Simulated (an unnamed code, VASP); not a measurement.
# Two plane-wave programs on Br

File INCAR:

```
ALGO = Normal
EDIFF = 1E-6
ENCUT = 520
GGA = PS
ISIF = 2
ISMEAR = -1
LASPH = True
LCHARG = False
LREAL = False
LWAVE = False
NBANDS = 22
NELM = 60
PREC = Accurate
SIGMA = 0.1
```

File KPOINTS:

```
k-points
0
Gamma
  7 7 3
```

The input POSCAR:

```
Br
1.0
    3.2430790000      2.3195990000      0.0000000000
    3.2430790000     -2.3195990000      0.0000000000
    0.0000000000      0.0000000000     -8.6059570000
Br
4
Direct
    0.1237000000      0.8763000000      0.8975000000
    0.3763000000      0.6237000000      0.3975000000
    0.8763000000      0.1237000000      0.1025000000
    0.6237000000      0.3763000000      0.6025000000
```

Input for the unnamed code:

```yaml
crystal:
  lattice:
    - [3.243079, 2.319599, 0.0]
    - [3.243079, -2.319599, 0.0]
    - [0.0, 0.0, -8.605957]
  atoms:
    - { symbol: Br, position: [0.1237, 0.8763, 0.8975] }
    - { symbol: Br, position: [0.3763, 0.6237, 0.3975] }
    - { symbol: Br, position: [0.8763, 0.1237, 0.1025] }
    - { symbol: Br, position: [0.6237, 0.3763, 0.6025] }
  symmetry: { tolerance: 0.0003 }
kpoints:
  mp_grid: { grid: [7, 7, 3], shift: [0, 0, 0] }
  band_path:
    path:
      - [0.0, 0.0, 0.0]
      - [0.5, 0.5, 0.0]
      - [0.62210582, 0.37789418, 0.0]
      - [0.37789418, -0.37789418, 0.0]
      - [0.0, 0.0, 0.0]
      - [0.0, 0.0, -0.5]
      - [0.37789418, -0.37789418, -0.5]
      - [0.62210582, 0.37789418, -0.5]
      - [0.5, 0.5, -0.5]
      - [0.5, 0.5, 0.0]
      - [0.0, 0.0, 0.0]
    npoints: 6
magnetization:
  spin_polarized: false
scf:
  occupations: { method: fermi_dirac }
  lower_state_search: "off"
  max_iter: 200
hamiltonian:
  pseudopotentials: { kind: paw }
  xc: pbesol
basis:
  ecutwfc: 420
  fft_grid_basis: typed
output:
  forces: true
  stress: true
  eigenvalues: true
  bader: true
  populations: true
  elf: true
  write_potential: true
  volumetric_format: npy
  dos:
    e_range: [-12, 8]
    de: 0.05
    projected: { site_lists: { Br: [Br] } }
checkpoint:
  read: saved_state
```

Alike in both runs: task single point; functional PBEsol; k mesh 7 × 7 × 3; no spin polarisation.

```csv
,VASP,unnamed code
version,VASP 6.6.1,unnamed code
potentials or method,"VASP PAW PBE potentials, release 64 (Br)",PAW plane waves
plane-wave cutoff (eV),520,420
occupations,"fermi-dirac, width 0.1 eV",fermi-dirac
valence electrons in the cell,28,28
```

|  | VASP | unnamed code | unnamed code less VASP |
| --- | --- | --- | --- |
| pressure (GPa) | 7.6 | 7.5 | -0.11 |
| traceless stress, the component that is largest in VASP (GPa) | 8.63 | 8.50 | -0.126 |
| rms of the force components (eV/Å) | 2.690 | 2.653 | -0.0369 |

VASP's potentials were made for PBE, not for PBEsol. Atom by atom the forces differ by 0.037 eV/Å (rms over components).
